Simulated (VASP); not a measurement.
# TaN (Cm) in VASP: a series of runs

The runs below take TaN through single point, with PBEsol.

Everything below comes from runs of VASP 6.6.1. Logs are shortened: lines on timing, memory, paths and dates and some standing lists are left out, and cuts for length are marked.

### 1 The cell of the first run

Symmetry: Cm, No. 8, monoclinic system. The conventional cell has a = 5.089 Å, b = 2.938 Å, c = 2.883 Å, α = 90.00°, β = 90.00°, γ = 90.00°. Ta (site symmetry m) has 6 N at 2.13 to 2.30 Å and 8 Ta at 2.88 to 2.94 Å within 3.0 Å. N (site symmetry m) has 6 Ta at 2.13 to 2.30 Å and 8 N at 2.88 to 2.94 Å within 3.0 Å.

### 2 Single point, PBEsol

INCAR reads:

```
SYSTEM = TaN
ALGO = Normal
EDIFF = 1E-6
ENCUT = 520
GGA = PS
ISIF = 2
ISMEAR = 0
LASPH = .TRUE.
LCHARG = .FALSE.
LREAL = .FALSE.
LWAVE = .FALSE.
NBANDS = 15
NELM = 60
PREC = Accurate
SIGMA = 0.15
```

KPOINTS reads:

```
k-points
0
G
  18 18 16
  0 0 0
```

POSCAR reads:

```
TaN
1.0
    2.9379988584      0.0000000000      0.0000000000
   -1.4689994292      2.5443816477      0.0000000000
    0.0000000000      0.0000000000      2.8830000000
Ta N
1 1
Direct
    0.3183589795      0.6367179589      0.4775384692
    0.0000000000      0.0000000000      0.0000000000
```

Potentials or basis: VASP PAW PBE potentials, release 64 (Ta_pv, N).

Started as:

```bash
cat potpaw_PBE.64/Ta_pv/POTCAR potpaw_PBE.64/N/POTCAR > POTCAR
mpirun -np 1 vasp_std > vasp.out
```

OUTCAR:

```text
SYSTEM = TaN
   EDIFF = 1E-6
   ENCUT = 520
   GGA = PS
   ISIF = 2
   ISMEAR = 0
   LASPH = .TRUE.
   LREAL = .FALSE.
   NELM = 60
   PREC = Accurate

 ion  position               nearest neighbor table
   1  0.318  0.637  0.478-   2 2.13   2 2.21   2 2.22   2 2.22   2 2.30   2 2.30
   2  0.000  0.000  0.000-   1 2.13   1 2.21   1 2.22   1 2.22   1 2.30   1 2.30

  LATTYP: Found a hexagonal cell.
 ALAT       =     2.9379988584
 C/A-ratio  =     0.9812801635

  Lattice vectors:

 A1 = (   2.9379988584,   0.0000000000,   0.0000000000)
 A2 = (  -1.4689994292,   2.5443816477,   0.0000000000)
 A3 = (   0.0000000000,   0.0000000000,   2.8830000000)

Analysis of symmetry for initial positions (statically):
=====================================================================
 Subroutine PRICEL returns:
 Original cell was already a primitive cell.

 Routine SETGRP: Setting up the symmetry group for a
 hexagonal supercell.

 Subroutine GETGRP returns: Found  2 space group operations
 (whereof  2 operations were pure point group operations)
 out of a pool of 24 trial point group operations.

The static configuration has the point symmetry C_1h.

Analysis of symmetry for dynamics (positions and initial velocities):
=====================================================================
 Subroutine PRICEL returns:
 Original cell was already a primitive cell.

 Routine SETGRP: Setting up the symmetry group for a
 hexagonal supercell.

 Subroutine GETGRP returns: Found  2 space group operations
 (whereof  2 operations were pure point group operations)
 out of a pool of 24 trial point group operations.

The dynamic configuration has the point symmetry C_1h.

 Subroutine INISYM returns: Found  2 space group operations
 (whereof  2 operations are pure point group operations),
 and found     1 'primitive' translations

----------------------------------------------------------------------------------------

                                     Primitive cell

  volume of cell :      21.5516

  direct lattice vectors                    reciprocal lattice vectors
     2.937998858  0.000000000  0.000000000     0.340367729  0.196511400  0.000000000
    -1.468999429  2.544381648  0.000000000     0.000000000  0.393022800  0.000000000
     0.000000000  0.000000000  2.883000000     0.000000000  0.000000000  0.346860909

  length of vectors
     2.937998858  2.937998858  2.883000000     0.393022800  0.393022800  0.346860909

  position of ions in fractional coordinates (direct lattice)
     0.318358979  0.636717959  0.477538469
     0.000000000  0.000000000  0.000000000

  ion indices of the primitive-cell ions
   primitive index   ion index
                 1           1
                 2           2

----------------------------------------------------------------------------------------

 KPOINTS: k-points

Automatic generation of k-mesh.
 Grid dimensions read from file:
 generate k-points for:   18   18   16

 Generating k-lattice:

  Cartesian coordinates                     Fractional coordinates (reciprocal lattice)
     0.018909318  0.010917300  0.000000000     0.055555556 -0.000000000  0.000000000
     0.000000000  0.021834600  0.000000000     0.000000000  0.055555556  0.000000000
     0.000000000  0.000000000  0.021678807     0.000000000  0.000000000  0.062500000

  Length of vectors
     0.021834600  0.021834600  0.021678807

  Shift w.r.t. Gamma in fractional coordinates (k-lattice)
     0.000000000  0.000000000  0.000000000

 Subroutine IBZKPT returns following result:
 ===========================================

 Found   1379 irreducible k-points:

 Following reciprocal coordinates:
            Coordinates               Weight
  0.000000  0.000000  0.000000      1.000000
  0.055556  0.000000  0.000000      4.000000
  0.000000  0.055556  0.000000      2.000000
  0.111111  0.000000  0.000000      4.000000
  0.000000  0.111111  0.000000      2.000000
  0.166667  0.000000  0.000000      4.000000
[... 16 lines left out ...]
 -0.055556  0.166667  0.000000      4.000000
 -0.166667  0.111111  0.000000      4.000000
 [... further k-points ...]
   k-points           NKPTS =   1379   k-points in BZ     NKDIM =   1379   number of bands    NBANDS=     15
   number of dos      NEDOS =    301   number of ions     NIONS =      2
   total plane-waves  NPLWV =  13824
   dimension x,y,z NGX =    24 NGY =   24 NGZ =   24
   dimension x,y,z NGXF=    48 NGYF=   48 NGZF=   48
   ions per type =               1   1
   NGX,Y,Z   is equivalent  to a cutoff of  13.58, 13.58, 13.84 a.u.
   NGXF,Y,Z  is equivalent  to a cutoff of  27.16, 27.16, 27.68 a.u.
 SYSTEM =  TaN
   PREC   = accura    normal or accurate (medium, high low for compatibility)
   ISTART =      0    job   : 0-new  1-cont  2-samecut
   ICHARG =      2    charge: 1-file 2-atom 10-const
   ISPIN  =      1    spin polarized calculation?
   LNONCOLLINEAR =      F non collinear calculations
   LSORBIT =      F    spin-orbit coupling
   LASPH  =      T    aspherical Exc in radial PAW
   ENCUT  =  520.0 eV  38.22 Ry    6.18 a.u.   5.46  5.46  5.36*2*pi/ulx,y,z
   NELM   =     60;   NELMIN=  2; NELMDL= -5     # of ELM steps
   EDIFF  = 0.1E-05   stopping-criterion for ELM
   LREAL  =      F    real-space projection
   EDIFFG = 0.1E-04   stopping-criterion for IOM
   NSW    =      0    number of steps for IOM
   IBRION =     -1    ionic relax: 0-MD 1-quasi-New 2-CG
   NFREE  =      0    steps in history (QN), initial steepest desc. (CG)
   ISIF   =      2    stress and relaxation
   ISYM   =      2    0-nonsym 1-usesym 2-fastsym
   POTIM  = 0.5000    time-step for ionic-motion
   TEBEG  =    0.0;   TEEND  =   0.0 temperature during run
   PSTRESS=    0.0 pullay stress
   NELECT =      16.0000    total number of electrons
   NUPDOWN=      -1.0000    fix difference up-down
   EMIN   =  10.00;   EMAX   =-10.00  energy-range for DOS
   EFERMI =   0.00;   METHOD = LEGACY
   ISMEAR =     0;   SIGMA  =   0.15  broadening in eV -4-tet -1-fermi 0-gaus
   EFERMI_NEDOS =   21; number of points for ismear=-14 and -15
   IALGO  =     38    algorithm
   IMIX   =      4    mixing-type and parameters
     AMIX     =   0.40;   BMIX     =  1.00
     AMIX_MAG =   1.60;   BMIX_MAG =  1.00
  volume/ion in A,a.u.               =      10.78        72.72
  Fermi-wavevector in a.u.,A,eV,Ry     =   1.482366  2.801265 29.897546  2.197408
  Thomas-Fermi vector in A             =   2.596161
   LORBIT       =      0    0 simple, 1 ext, 2 COOP (PROOUT), +10 PAW based schemes
   GGA     = PS    functional components
   LHFCALC =     F    Hartree Fock is set to
   AEXX    =    0.0000 exact exchange contribution
   IVDW    =     0    specifies the selected vdW correction
   LEPSILON=     F    determine dielectric tensor
   LRPA    =     F    only Hartree local field effects (RPA)
 non-spin polarized calculation
 Gauss-broadening in eV      SIGMA  =   0.15
  energy-cutoff  :      520.00
  volume of cell :       21.55
 maximum number of plane-waves:       605
 NGX is ok and might be reduce to    24

 number of electron      15.9999999 magnetization

 Free energy of the ion-electron system (eV)
  ---------------------------------------------------
  ext. energy  EPLUGINS =         0.00000000
  ---------------------------------------------------
  free energy    TOTEN  =       -23.73442371 eV

  energy without entropy =      -23.73376931  energy(sigma->0) =      -23.73409651

 E-fermi :   8.0566     XC(G=0): -13.5010

 val. band max:        8.0511249274   @ k =   0.0000   0.0000   0.4375
 cond. band min:       8.0968320704   @ k =   0.0000   0.0556   0.5000
 fundamental gap:      0.0457071430
 Fermi energy:         8.0565578275

 k-point     1 :       0.0000    0.0000    0.0000
  band No.  band energies     occupation
      1     -26.6814      2.00000
      2     -26.4175      2.00000
      3     -26.4126      2.00000
      4      -9.6445      2.00000
      5       3.4163      2.00000
      6       3.4274      2.00000
      7       3.8717      2.00000
      8       5.3630      2.00000
      9      10.1285      0.00000
     10      11.4255      0.00000
     11      11.8820      0.00000
     12      12.1508      0.00000
     13      12.3153      0.00000
     14      21.0049      0.00000
     15      21.5237      0.00000

 k-point     2 :       0.0556    0.0000    0.0000
  band No.  band energies     occupation
      1     -26.6772      2.00000
      2     -26.4504      2.00000
      3     -26.4209      2.00000
      4      -9.5804      2.00000
      5       3.2255      2.00000
      6       3.4915      2.00000
      7       3.9270      2.00000
      8       5.2878      2.00000
      9      10.3273      0.00000
     10      11.4195      0.00000
     11      11.8164      0.00000
     12      12.1452      0.00000
     13      12.3515      0.00000
     14      20.9817      0.00000
     15      21.5185      0.00000

 k-point     3 :       0.0000    0.0556    0.0000
  band No.  band energies     occupation
      1     -26.6770      2.00000
      2     -26.4472      2.00000
      3     -26.4248      2.00000
      4      -9.5764      2.00000
      5       3.2459      2.00000
      6       3.4799      2.00000
      7       3.9137      2.00000
      8       5.2683      2.00000
      9      10.3310      0.00000
     10      11.3415      0.00000
     11      11.8634      0.00000
     12      12.2497      0.00000
     13      12.2987      0.00000
     14      21.0665      0.00000
     15      21.5294      0.00000
[... 343 lines left out ...]
 k-point    23 :      -0.0556    0.1667    0.0000
  band No.  band energies     occupation
      1     -26.6558      2.00000
      2     -26.6313      2.00000
      3     -26.4675      2.00000
      4      -9.1968      2.00000
      5       2.3831      2.00000
      6       3.7405      2.00000
      7       4.1619      2.00000
      8       4.9040      2.00000
      9      10.4356      0.00000
     10      11.7319      0.00000
     11      11.7884      0.00000
     12      12.2286      0.00000
     13      12.7913      0.00000
     14      21.2202      0.00000
     15      21.5459      0.00000

 k-point    24 :      -0.1667    0.1111    0.0000
  band No.  band energies     occupation
      1     -26.6557      2.00000
      2     -26.6308      2.00000
      3     -26.4641      2.00000
      4      -9.2273      2.00000
      5       2.3640      2.00000
      6       3.7908      2.00000
      7       4.1809      2.00000
      8       4.9952      2.00000
      9      10.9244      0.00000
     10      11.1993      0.00000
     11      11.7556      0.00000
     12      12.2137      0.00000
     13      12.7229      0.00000
     14      20.8061      0.00000
     15      21.4990      0.00000

 [... further k-points ...]
[... 5 lines left out ...]
  --------------------------------------------------------------------------------------
  -------------------------------------------------------------------------------------
  Total       -0.5604444     -0.1593649     -0.2259746      0.0000000      0.2632346      0.0000000
  in kB      -41.6643459    -11.8474442    -16.7993160      0.0000000     19.5692873      0.0000000
  external PRESSURE =     -23.4370354 kB  Pullay stress =       0.0000000 kB

 VOLUME and BASIS-vectors are now :
 -----------------------------------------------------------------------------
  energy-cutoff  :      520.00
  volume of cell :       21.55
      direct lattice vectors                 reciprocal lattice vectors
     2.937998858  0.000000000  0.000000000     0.340367729  0.196511400  0.000000000
    -1.468999429  2.544381648  0.000000000     0.000000000  0.393022800  0.000000000
     0.000000000  0.000000000  2.883000000     0.000000000  0.000000000  0.346860909

 POSITION                                       TOTAL-FORCE (eV/Angst)
 -----------------------------------------------------------------------------------
      0.00000      1.62005      1.37674        -0.000000      1.044826      0.926625
      0.00000      0.00000      0.00000         0.000000     -1.044826     -0.926625
 -----------------------------------------------------------------------------------
    total drift:                                0.000000     -0.000008     -0.000010

  FREE ENERGIE OF THE ION-ELECTRON SYSTEM (eV)
  ---------------------------------------------------
  free  energy   TOTEN  =       -23.7344237064 eV

  energy  without entropy=      -23.7337693064  energy(sigma->0) =      -23.73409651
```

It took 4.7 min on 1 thread of Intel Xeon Platinum 8259CL at 2.50GHz (Skylake/Cascade Lake), shared host; peak memory 0.53 GiB.

Results:

```
Free energy            : -23.7344 eV
Pressure               : -2.3 GPa
Largest force          : 1.397 eV/Å
Band gap on the k mesh : zero (bands 8 and 9 overlap by 0.19 eV)
```

Forces in eV/Å, atoms in the order of the input:
```
Ta   0.000  1.045  0.927
N    0.000 -1.045 -0.927
```

Caveat: the cell differs from its parent crystal (all Ta atoms moved +0.100 Å, as atom 1 towards its neighbour atom 2 (N) at 2.226 Å); the PAW data sets were made with another functional, which shifts forces and pressure a little; spin-orbit coupling is left out, which moves the levels of the heavy elements.

[end of part 1 of 2]

The gap in the log of VASP goes by the Fermi energy; the results here count the filled bands.